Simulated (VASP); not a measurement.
Wanted: the native input for a VASP 6.6.1 run.

```
Task                   : single point
Functional             : PBE
Potentials or basis    : VASP PAW PBE potentials, release 64 (Ti_sv, S)
Cutoff                 : 500 eV
k mesh                 : 6 × 6 × 4
Occupations            : gaussian, width 0.1 eV
Spin                   : collinear spin
Starting moments       : [1.0, 1.0, 0.0, 0.0, 0.0] μB
Dipole correction      : no
Further INCAR settings : ALGO = Normal; EDIFF = 1e-06; NBANDS = 33
```

The structure of Ti2S3 lies in POSCAR:

```
Ti2S3
1.0
    5.1849499400      0.0000000000      0.0000000000
   -2.5924749700      4.4902983700      0.0000000000
    0.0000000000      0.0000000000      4.1213129700
Ti S
2 3
Direct
    0.3333333300      0.6666666700      0.0000000000
    0.6666666700      0.3333333300      0.0000000000
    0.5000000000      0.0000000000      0.0000000000
    0.0000000000      0.5000000000      0.0000000000
    0.5000000000      0.5000000000      0.0000000000
```

The cell was generated, and may not be a known phase.

These files were run (other wordings do the same):

INCAR

```
SYSTEM = Ti2S3
  PREC = Accurate
  ENCUT = 500
  EDIFF = 1E-6
  ISMEAR = 0
  SIGMA = 0.1
  LREAL = .False.
  LASPH = .True.
  NELM = 200
  ALGO = Normal
  ISIF = 2
  LWAVE = .False.
  LCHARG = .False.
  ISPIN = 2
  MAGMOM = 1 1 0 0 0
  LORBIT = 11
  LMAXMIX = 4
  GGA = PE
  NBANDS = 33
  GGA_COMPAT = .False.
```

KPOINTS

```
Automatic mesh
0
Gamma
  6 6 4
  0 0 0
```

Potentials or basis: VASP PAW PBE potentials, release 64 (Ti_sv, S).

Launch:

```sh
$ cat potpaw_PBE.64/Ti_sv/POTCAR potpaw_PBE.64/S/POTCAR > POTCAR
$ mpirun -np 1 vasp_std > vasp.out
```

It gave:

The pressure is 157.1 GPa, the band gap on the k mesh is zero (filled and empty bands overlap) and the net moment is 0.00 μB per cell. The valence electrons inside the program's atomic spheres are Ti 14.76; S 4.04.

Caveat: the k points lie up to 0.38 Å⁻¹ apart, too coarse for converged energies and pressures of a metal; atoms lie so close that the PAW spheres overlap strongly, which falsifies energies and pressures.

Wall time 4.2 min on 1 thread of Oxide Virtual Turin-like Processor, on a shared host, peak memory 0.25 GiB.
